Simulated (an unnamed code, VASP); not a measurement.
## Li3Se2: VASP beside the unnamed code

The input INCAR:

```
PREC = Accurate
ENCUT = 600
EDIFF = 1E-6
ISMEAR = 0
SIGMA = 0.1
LREAL = F
LASPH = T
NELM = 100
ALGO = Normal
ISIF = 3
LWAVE = F
LCHARG = F
GGA = PE
IBRION = 2
NSW = 100
EDIFFG = -0.01
```

The input KPOINTS:

```
Automatic mesh
0
Gamma
  12 12 8
```

The input POSCAR:

```
Li3Se2
1.0
    4.3103888510      0.0000000000      0.0000000000
   -2.1551944255      3.7329062451      0.0000000000
    0.0000000000      0.0000000000      5.7542633167
Li Se
3 2
Direct
    0.0000000000      0.0000000000      0.0000000000
    0.3333333333      0.6666666667      0.6909209660
    0.6666666667      0.3333333333      0.3090790340
    0.3333333333      0.6666666667      0.2325633976
    0.6666666667      0.3333333333      0.7674366024
```

Input for the unnamed code:

```yaml
crystal:
  lattice:
    - [4.310388851, 0.0, 0.0]
    - [-2.1551944255, 3.7329062451, 0.0]
    - [0.0, 0.0, 5.7542633167]
  atoms:
    - { symbol: Li, position: [0.0, 0.0, 0.0] }
    - { symbol: Li, position: [0.3333333333, 0.6666666667, 0.690920966] }
    - { symbol: Li, position: [0.6666666667, 0.3333333333, 0.309079034] }
    - { symbol: Se, position: [0.3333333333, 0.6666666667, 0.2325633976] }
    - { symbol: Se, position: [0.6666666667, 0.3333333333, 0.7674366024] }
basis:
  ecutwfc: 420
kpoints:
  mp_grid: { grid: [12, 12, 8] }
hamiltonian:
  xc: pbe
scf:
  occupations: { method: gaussian, width: 0.1 }
output:
  forces: true
  stress: true
  eigenvalues: true
relax:
  adjacent_minimum: "off"
  f_tol: 0.01
  max_steps: 80
  cell: { stress_tol: 0.05 }
```

Alike in both runs: task relaxation of cell and atoms; functional PBE; k mesh 12 × 12 × 8; occupations gaussian, width 0.1 eV; no spin polarisation.

|  | VASP | unnamed code |
| --- | --- | --- |
| version | VASP 6.6.1 | unnamed code |
| potentials or method | VASP PAW PBE potentials, release 64 (Li_sv, Se) | scalar-relativistic, plane waves, PAW |
| plane-wave cutoff (eV) | 600 | 420 |
| valence electrons in the cell | 21 | 41 |

|  | VASP | unnamed code | unnamed code less VASP |
| --- | --- | --- | --- |
| gap on the k mesh at the Fermi level, each at its own relaxed structure (eV) | none | none | - |
| relaxed volume (Å³/atom) | 18.45 | 18.52 | +0.067 |
| relaxed length of the cell vector where the two differ most in proportion (Å) | 4.306 | 4.311 | +0.0060 |

A gap of «none» marks a metal or a gap that the smearing closes. VASP's potentials hold 21 valence electrons a cell and the unnamed code's 41, so a difference there can come from the potentials and not from the codes.

Noted on VASP's run: the cutoff is under 1.25 times that of the potentials, so the pressure is a little rough.

Cost of the runs:

|  | VASP | unnamed code |
| --- | --- | --- |
| wall time | not given | 38 s |
| run on | 1 core | 1 thread |
| processor | Intel Xeon 8259CL | Intel Xeon Platinum 8488C (Sapphire Rapids) |
| launch command | `mpirun -np 1 vasp_std > vasp.out` | `dft run input.yaml --threads 1 --pin off --max-ram 2560MiB --backend cpu --events-out ev --progress --plain --runs-dir out` |

Each run was timed once on a shared host, so it is rough. The unnamed code's time covers its whole relaxation, of 3 steps. The unnamed code was a development build. These times show the scale of the cost.
